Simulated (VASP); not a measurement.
# Si53W (a cell with a defect) in VASP: notebook

Si53W (a cell with a defect) is run at these levels: PBE; tasks: single point.

Everything below comes from runs of VASP 6.6.1. Logs are shortened: lines on timing, memory, paths and dates and some standing lists are left out, and cuts for length are marked.

**1. The cell of the first run**

The cell holds a defect, 54 atoms: a = 11.513 Å, b = 11.513 Å, c = 11.513 Å, α = 60.00°, β = 60.00°, γ = 60.00°.

**2. Single point, PBE, collinear spin**

INCAR reads:

```
SYSTEM = Si53W
  PREC = Accurate
  ENCUT = 520
  EDIFF = 1E-6
  ISMEAR = 0
  SIGMA = 0.05
  LREAL = Auto
  LASPH = .True.
  NELM = 150
  ALGO = Normal
  ISIF = 2
  LWAVE = .False.
  LCHARG = .False.
  ISPIN = 2
  MAGMOM = 0.83 0.01 0.01 0.01 0 0.01 0.01 0.01 0 0.01 0 0.01 0 0 0 0.01 0 0 0.01 0.01 0 0.01 0 0 0 0 0 -0.01 -0.01 0 -0.01 0 0 0 0 0 -0.01 0 0 0 0 0 0 0 0 0 0 0 0 0 0 0 0 0
  LORBIT = 11
  LMAXMIX = 4
  GGA = PE
  NBANDS = 150
```

KPOINTS reads:

```
regular mesh
0
Gamma
  1 1 1
  0 0 0
```

POSCAR reads:

```
Si53W
1.0
    0.0000000000      8.1406800000      8.1406800000
    8.1406800000      0.0000000000      8.1406800000
    8.1406800000      8.1406800000      0.0000000000
W Si
1 53
Direct
    0.2499797109      0.2500251903      0.2500202802
    0.2515068956      0.2515404007      0.5827667979
    0.2514695217      0.2515227087      0.9140689105
    0.2514461770      0.5830633475      0.2513176933
    0.2498971113      0.5834937649      0.5832854369
    0.2514417599      0.5829917486      0.9142064632
    0.2514887954      0.9142881330      0.2512849488
    0.2515049661      0.9142473291      0.5828702556
    0.2501253285      0.9167714322      0.9164704517
    0.5830315657      0.2514889500      0.2513151532
    0.5834468359      0.2499425132      0.5832989646
    0.5829893614      0.2514860595      0.9141769483
    0.5833641946      0.5833808230      0.2499690859
    0.5833960921      0.5834037705      0.5832573310
    0.5835343697      0.5835772098      0.9164444590
    0.5829527669      0.9143751009      0.2513042109
    0.5836106627      0.9165273243      0.5833900241
    0.5835788651      0.9165116458      0.9164609472
    0.9143096869      0.2515014834      0.2512872737
    0.9143123684      0.2515027127      0.5828142756
    0.9167630666      0.2501685734      0.9164450408
    0.9142603756      0.5830842940      0.2512976998
    0.9164889095      0.5836367594      0.5833939409
    0.9164721903      0.5836172794      0.9164623661
    0.9167614630      0.9168621246      0.2497248400
    0.9165393020      0.9165845828      0.5833922861
    0.9167439357      0.9168215523      0.9165314837
    0.1639576602      0.1639349715      0.1637262666
    0.1639169383      0.1638306784      0.5084212757
    0.1671879046      0.1672027478      0.8327131483
    0.1639096229      0.5084345916      0.1638466592
    0.1660733932      0.5005563111      0.5003283108
    0.1660615265      0.5005283065      0.8330171180
    0.1671763074      0.8330265043      0.1668982433
    0.1660960220      0.8332242963      0.5002954381
    0.1671604018      0.8329366345      0.8328611305
    0.5083680353      0.1640467812      0.1637911436
    0.5005335816      0.1661198194      0.5003175458
    0.5004868653      0.1661037725      0.8330371295
    0.5004662712      0.5004974338      0.1660320402
    0.4999697265      0.5000038071      0.5000325010
    0.5004673471      0.5004943015      0.8329943645
    0.5005093478      0.8330728096      0.1660477770
    0.5005240339      0.8331049950      0.5003103552
    0.5001718753      0.8333600619      0.8332100812
    0.8330053456      0.1672660264      0.1668814462
    0.8331771396      0.1661506466      0.5002886498
    0.8329653815      0.1672255586      0.8327784918
    0.8330621163      0.5005336319      0.1660438049
    0.8331026044      0.5005372304      0.5002970524
    0.8333327909      0.5002119566      0.8332028178
    0.8329041764      0.8330554517      0.1669633937
    0.8334183237      0.8334566188      0.4998092812
    0.8333763739      0.8334181026      0.8332415985
```

Potentials or basis: VASP PAW PBE potentials, release 64 (W_sv, Si).

Launch:

```
cat potpaw_PBE.64/W_sv/POTCAR potpaw_PBE.64/Si/POTCAR > POTCAR
mpirun -np 1 vasp_gam > vasp.out
```

OUTCAR:

```text
SYSTEM = Si53W
   PREC = Accurate
   ENCUT = 520
   EDIFF = 1E-6
   ISMEAR = 0
   LREAL = Auto
   LASPH = .True.
   NELM = 150
   ISIF = 2
   ISPIN = 2
   LORBIT = 11
   GGA = PE

 ion  position               nearest neighbor table
   1  0.250  0.250  0.250-  37 2.43  29 2.43  28 2.43  31 2.43
   2  0.252  0.252  0.583-  32 2.34  38 2.34  29 2.35  30 2.35
   3  0.251  0.252  0.914-  33 2.34  39 2.34  28 2.35  30 2.35
   4  0.251  0.583  0.251-  32 2.34  40 2.34  31 2.35  34 2.35
   5  0.250  0.583  0.583-  32 2.35  35 2.35  33 2.35  41 2.35
   6  0.251  0.583  0.914-  42 2.34  33 2.34  31 2.35  36 2.35
[... 46 lines left out ...]
  53  0.833  0.833  0.500-  17 2.35  23 2.35  26 2.35  25 2.35
  54  0.833  0.833  0.833-  18 2.35  24 2.35  26 2.35  27 2.35

  LATTYP: Found a face centered cubic cell.
 ALAT       =    16.2813600000

  Lattice vectors:

 A1 = (   0.0000000000,   8.1406800000,   8.1406800000)
 A2 = (   8.1406800000,   0.0000000000,   8.1406800000)
 A3 = (   8.1406800000,   8.1406800000,   0.0000000000)

Analysis of symmetry for initial positions (statically):
=====================================================================
 Subroutine PRICEL returns:
 Original cell was already a primitive cell.

 Routine SETGRP: Setting up the symmetry group for a
 face centered cubic supercell.

 Subroutine GETGRP returns: Found  1 space group operations
 (whereof  1 operations were pure point group operations)
 out of a pool of 48 trial point group operations.

The static configuration has the point symmetry C_1 .

Analysis of symmetry for dynamics (positions and initial velocities):
=====================================================================
 Subroutine PRICEL returns:
 Original cell was already a primitive cell.

 Routine SETGRP: Setting up the symmetry group for a
 face centered cubic supercell.

 Subroutine GETGRP returns: Found  1 space group operations
 (whereof  1 operations were pure point group operations)
 out of a pool of 48 trial point group operations.

The dynamic configuration has the point symmetry C_1 .

Analysis of structural, dynamic, and magnetic symmetry:
=====================================================================
 Subroutine PRICEL returns:
 Original cell was already a primitive cell.

 Routine SETGRP: Setting up the symmetry group for a
 face centered cubic supercell.

 Subroutine GETGRP returns: Found  1 space group operations
 (whereof  1 operations were pure point group operations)
 out of a pool of 48 trial point group operations.

The overall configuration has the point symmetry C_1 .

[... 224 lines left out ...]
  ---------------------------------------------------
  free energy    TOTEN  =      -282.87467012 eV

  energy without entropy =     -282.87467003  energy(sigma->0) =     -282.87467008

 E-fermi :   5.9762     XC(G=0):  -9.4142

 val. band max:        5.7906219655   @ k =   0.0000   0.0000   0.0000
 cond. band min:       6.1587460713   @ k =   0.0000   0.0000   0.0000
 fundamental gap:      0.3681241058
 Fermi energy:         5.9761660185

 spin component 1

 k-point     1 :       0.0000    0.0000    0.0000
  band No.  band energies     occupation
      1     -66.9700      1.00000
      2     -31.1598      1.00000
      3     -31.1597      1.00000
      4     -31.1596      1.00000
      5      -6.0041      1.00000
      6      -4.6707      1.00000
[... 117 lines left out ...]
    124       7.4867      0.00000
    125       7.4871      0.00000
 Fermi energy:         5.9761660185

 spin component 2

 k-point     1 :       0.0000    0.0000    0.0000
  band No.  band energies     occupation
      1     -67.4596      1.00000
      2     -31.8336      1.00000
      3     -31.8333      1.00000
      4     -31.8329      1.00000
      5      -6.0152      1.00000
      6      -4.6809      1.00000
[... 117 lines left out ...]
    124       7.4749      0.00000
    125       7.4752      0.00000
 [bands above 125 left out]

------------------------ aborting loop because EDIFF is reached ----------------------------------------

  FORCE on cell =-STRESS in cart. coord.  units (eV):
  Direction    XX          YY          ZZ          XY          YZ          ZX
  --------------------------------------------------------------------------------------
  -------------------------------------------------------------------------------------
  Total       27.7223785     27.7222058     27.7193256     -0.0165930      0.0057922      0.0078264
  in kB       41.1650858     41.1648294     41.1605526     -0.0246390      0.0086008      0.0116214
  external PRESSURE =      41.1634893 kB  Pullay stress =       0.0000000 kB

 VOLUME and BASIS-vectors are now :
 -----------------------------------------------------------------------------
  energy-cutoff  :      520.00
  volume of cell :     1078.98
      direct lattice vectors                 reciprocal lattice vectors
     0.000000000  8.140680000  8.140680000    -0.061419931  0.061419931  0.061419931
     8.140680000  0.000000000  8.140680000     0.061419931 -0.061419931  0.061419931
     8.140680000  8.140680000  0.000000000     0.061419931  0.061419931 -0.061419931

 POSITION                                       TOTAL-FORCE (eV/Angst)
 -----------------------------------------------------------------------------------
      4.07071      4.07034      4.07038        -0.000064     -0.002303      0.002195
      6.79183      6.79156      4.09515        -0.004376     -0.002769     -0.001017
      9.48871      9.48828      4.09470         0.004008      0.005727     -0.001941
      6.79243      4.09284      6.79347        -0.002871     -0.000280     -0.002865
      9.49838      6.78267      6.78437        -0.000840      0.002583     -0.000488
     12.18821      9.48917      6.79286        -0.002662      0.002390     -0.003669
[... 46 lines left out ...]
     10.85369     10.85338     13.56950         0.001652      0.001983     -0.000742
     13.56774     13.56740     13.56884        -0.001946     -0.002030      0.001328
 -----------------------------------------------------------------------------------
    total drift:                                0.003131      0.009157     -0.020511

  FREE ENERGIE OF THE ION-ELECTRON SYSTEM (eV)
  ---------------------------------------------------
  free  energy   TOTEN  =      -282.8746701240 eV

  energy  without entropy=     -282.8746700347  energy(sigma->0) =     -282.87467008

 total charge

# of ion       s       p       d       tot
------------------------------------------
    1        2.395   6.121   3.586  12.102
    2        0.730   0.975   0.000   1.705
    3        0.730   0.975   0.000   1.705
    4        0.730   0.975   0.000   1.705
    5        0.719   0.987   0.000   1.705
    6        0.730   0.975   0.000   1.705
[... 46 lines left out ...]
   53        0.718   0.988   0.000   1.707
   54        0.718   0.988   0.000   1.707
--------------------------------------------------
tot         40.802  58.186   3.586 102.574

 magnetization (x)

# of ion       s       p       d       tot
------------------------------------------
    1       -0.020  -0.009  -1.072  -1.101
    2       -0.006  -0.006   0.000  -0.012
    3       -0.006  -0.006   0.000  -0.012
    4       -0.006  -0.006   0.000  -0.012
    5        0.000   0.003   0.000   0.003
    6       -0.006  -0.006   0.000  -0.012
[... 46 lines left out ...]
   53        0.000   0.000   0.000   0.000
   54        0.000   0.000   0.000   0.000
--------------------------------------------------
tot         -0.067  -0.027  -1.072  -1.167
```

Run time: 20 min. Hardware: 1 thread of Intel Xeon Platinum 8259CL at 2.50GHz (Skylake/Cascade Lake), shared host; peak memory 1.7 GiB.

What came out:

* Free energy: -282.8747 eV
* Pressure: 4.1 GPa
* Largest force: 0.019 eV/Å
* Net moment: -2.00 μB per cell
* Site moments: W -1.10; Si -0.01, +0.00, -0.00, +0.02 (each value once) μB
* Valence electrons inside the program's atomic spheres: W 12.10; Si 1.71, 1.73, 1.70 (each value once)

Forces in eV/Å, atoms in the order of the input:
```
W    0.000 -0.002  0.002
Si  -0.004 -0.003 -0.001
Si   0.004  0.006 -0.002
Si  -0.003  0.000 -0.003
Si  -0.001  0.003  0.000
Si  -0.003  0.002 -0.004
Si   0.004 -0.001  0.004
Si   0.000 -0.001  0.000
Si   0.004  0.000 -0.004
Si   0.000 -0.003 -0.001
Si   0.002  0.000  0.000
Si   0.001 -0.002 -0.002
Si  -0.001  0.000 -0.001
Si   0.001  0.002 -0.002
Si  -0.002  0.000 -0.007
Si   0.003 -0.002  0.000
Si   0.001 -0.006  0.001
Si   0.006 -0.001  0.001
Si   0.001  0.002  0.005
Si  -0.001 -0.002  0.002
Si   0.001  0.004 -0.004
Si  -0.002  0.003  0.001
Si  -0.006  0.000  0.002
Si  -0.002  0.006  0.001
Si   0.001  0.003 -0.005
Si   0.001  0.000  0.002
Si   0.000  0.002 -0.004
Si  -0.010 -0.011 -0.009
Si   0.012  0.009 -0.004
Si   0.001  0.001 -0.001
Si   0.009 -0.011  0.009
Si  -0.004 -0.001  0.000
Si   0.001  0.004  0.002
Si   0.000 -0.002  0.000
Si  -0.003  0.003  0.003
Si   0.001 -0.003  0.003
Si  -0.013  0.013  0.007
Si   0.001 -0.004 -0.002
Si   0.003 -0.001  0.001
Si   0.000 -0.001 -0.003
Si  -0.001 -0.002  0.003
Si   0.001  0.000 -0.002
Si   0.005 -0.005  0.001
Si   0.003 -0.005  0.001
Si   0.001 -0.002  0.001
Si  -0.003 -0.001 -0.002
Si   0.002  0.000  0.003
Si   0.000  0.001  0.000
Si  -0.004  0.005  0.001
Si  -0.004  0.003  0.000
Si  -0.001  0.000  0.000
Si  -0.001  0.001  0.007
Si   0.002  0.002 -0.001
Si  -0.002 -0.002  0.001
```

Caveat: the k points lie up to 0.67 Å⁻¹ apart; spin-orbit coupling is left out, which moves the levels of the heavy elements.

**3. Single point, PBE, collinear spin**

INCAR reads:

```
SYSTEM = Si53W
PREC = Accurate
ENCUT = 520
EDIFF = 1E-6
ISMEAR = 0
SIGMA = 0.05
LREAL = Auto
LASPH = .True.
NELM = 150
ALGO = Normal
ISIF = 2
LWAVE = .False.
LCHARG = .False.
ISPIN = 2
MAGMOM = 0.83 0 0 0 0 0 0 0 0 0 0 0 0 0 0 0 0 0 0 0 0 0 0 0 0 0 0 0.2 0.2 0 0.2 0 0 0 0 0 0.2 0 0 0 0 0 0 0 0 0 0 0 0 0 0 0 0 0
LORBIT = 11
LMAXMIX = 4
GGA = PE
NBANDS = 150
NELECT = 225.0
```

KPOINTS reads:

```
Automatic mesh
0
Gamma
  1 1 1
  0 0 0
```

POSCAR is that of step 2.

Potentials or basis: VASP PAW PBE potentials, release 64 (W_sv, Si).

Launch:

```
cat potpaw_PBE.64/W_sv/POTCAR potpaw_PBE.64/Si/POTCAR > POTCAR
mpirun -np 1 vasp_gam > vasp.out
```

Wall time 33 min (1 thread of Intel Xeon Platinum 8259CL at 2.50GHz (Skylake/Cascade Lake), shared host); peak memory 1.8 GiB.

Results (log left out):

```
Free energy                                           : -288.4624 eV
Largest force                                         : 0.141 eV/Å
Net moment                                            : 1.13 μB per cell
Site moments                                          : W +0.37; Si +0.01, -0.00, +0.00, -0.01 (each value once) μB
Valence electrons inside the program's atomic spheres : W 12.08; Si 1.70, 1.72, 1.69 (each value once)
```

Forces on the atoms (eV/Å):
```
W    0.000 -0.002  0.002
Si   0.003 -0.008 -0.055
Si  -0.004  0.011 -0.056
Si   0.021 -0.054  0.018
Si   0.008 -0.035 -0.015
Si   0.058  0.012 -0.002
Si  -0.019 -0.055 -0.018
Si   0.061 -0.011  0.000
Si   0.023 -0.020 -0.024
Si  -0.061 -0.012  0.000
Si  -0.007  0.037 -0.015
Si  -0.023  0.052  0.019
Si  -0.008 -0.039  0.013
Si   0.009  0.039  0.013
Si  -0.002  0.000 -0.013
Si  -0.004 -0.008  0.054
Si   0.001 -0.013  0.000
Si   0.012 -0.002  0.000
Si  -0.059  0.012  0.004
Si   0.021  0.052 -0.018
Si  -0.019  0.024 -0.024
Si   0.006  0.008  0.055
Si  -0.011  0.000  0.002
Si  -0.001  0.013  0.001
Si  -0.019 -0.017  0.016
Si   0.001  0.000  0.009
Si   0.020  0.022  0.017
Si   0.108  0.042  0.076
Si  -0.105 -0.044  0.080
Si   0.001  0.001  0.083
Si  -0.110  0.043 -0.076
Si  -0.016  0.031  0.030
Si  -0.016  0.032  0.020
Si   0.000  0.097  0.000
Si  -0.028  0.032  0.021
Si  -0.083 -0.003  0.003
Si   0.106 -0.041 -0.078
Si   0.018 -0.032  0.017
Si   0.015 -0.032  0.031
Si   0.025  0.028 -0.020
Si  -0.001 -0.001  0.002
Si  -0.024 -0.029 -0.020
Si   0.017  0.028 -0.028
Si  -0.014 -0.033 -0.018
Si   0.005 -0.003 -0.003
Si   0.080 -0.001 -0.001
Si   0.027 -0.030  0.021
Si   0.000 -0.098  0.000
Si   0.013  0.034 -0.018
Si  -0.016 -0.029 -0.029
Si  -0.006  0.002 -0.004
Si  -0.001  0.001 -0.078
Si  -0.003  0.001  0.003
Si   0.002  0.000  0.005
```

Levels at points of the mesh, in eV from the Fermi level:
Spin up:
| k point | band 111 | band 112 | band 113 | band 114 | band 115 | band 116 |
| --- | --- | --- | --- | --- | --- | --- |
| (0.00, 0.00, 0.00) | -0.05 | -0.05 | -0.04 | 0.01 | 0.90 | 0.97 |
Spin down:
| k point | band 110 | band 111 | band 112 | band 113 | band 114 | band 115 | band 116 | band 117 |
| --- | --- | --- | --- | --- | --- | --- | --- | --- |
| (0.00, 0.00, 0.00) | -0.03 | -0.02 | -0.02 | -0.02 | 0.28 | 0.91 | 0.98 | 0.99 |

Caveat: the k points lie up to 0.67 Å⁻¹ apart; the cell carries a net charge on a neutralising background, which shifts energy and pressure; the cell is charged against a uniform background, so pressure and absolute levels hang on convention; spin-orbit coupling is left out, which moves the levels of the heavy elements.
